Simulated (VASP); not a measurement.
Write the native input for VASP 6.6.1 that does the following.

```yaml
Task: single point
Functional: PBEsol
Potentials_or_basis: VASP PAW PBE potentials, release 64 (Na_pv, Ge_d, Te)
Cutoff: 500 eV
k_mesh: 5 × 5 × 5
Occupations: methfessel-paxton, width 0.1 eV
Spin: no spin polarisation
Dipole_correction: no
Further_INCAR_settings: ALGO = Normal; EDIFF = 1e-06; NBANDS = 28
```

The structure of NaGeTe3 lies in POSCAR:

```
NaGeTe3
1.0
    5.4328038618      0.0000000000      0.0000000000
    0.0000000000      5.4328038618      0.0000000000
    0.0000000000      0.0000000000      5.4328038618
Na Ge Te
1 1 3
Direct
    0.0000000000      0.0000000000      0.0000000000
    0.5000000000      0.5000000000      0.5000000000
    0.5000000000      0.5000000000      0.0000000000
    0.0000000000      0.5000000000      0.5000000000
    0.5000000000      0.0000000000      0.5000000000
```

One way to write it, as run:

INCAR

```
SYSTEM = NaGeTe3
  ALGO = Normal
  EDIFF = 1E-6
  ENCUT = 500
  GGA = PS
  GGA_COMPAT = .False.
  ISIF = 2
  ISMEAR = 1
  LASPH = .True.
  LCHARG = .False.
  LREAL = .False.
  LWAVE = .False.
  NBANDS = 28
  NELM = 120
  PREC = Accurate
  SIGMA = 0.1
```

KPOINTS

```
k-points
0
Gamma
  5 5 5
  0 0 0
```

Potentials or basis: VASP PAW PBE potentials, release 64 (Na_pv, Ge_d, Te).

The run is started by

```console
$ cat potpaw_PBE.64/Na_pv/POTCAR potpaw_PBE.64/Ge_d/POTCAR potpaw_PBE.64/Te/POTCAR > POTCAR
$ mpirun -np 1 vasp_std > vasp.out
```

Results of the run:

```yaml
Pressure: 0.3 GPa
Band_gap_on_the_k_mesh: zero (an odd number of electrons rules out a gap without spin polarisation)
```

Caveat: the PAW data sets were made with another functional, which shifts forces and pressure a little; spin-orbit coupling is left out, which moves the levels of the heavy elements; an odd number of electrons without spin polarisation forces a metal; a magnetic or distorted state may lie lower.

Run time: 51 s on 1 thread of Intel(R) Xeon(R) Processor (Emerald Rapids) (shared host), peak memory 0.26 GiB.
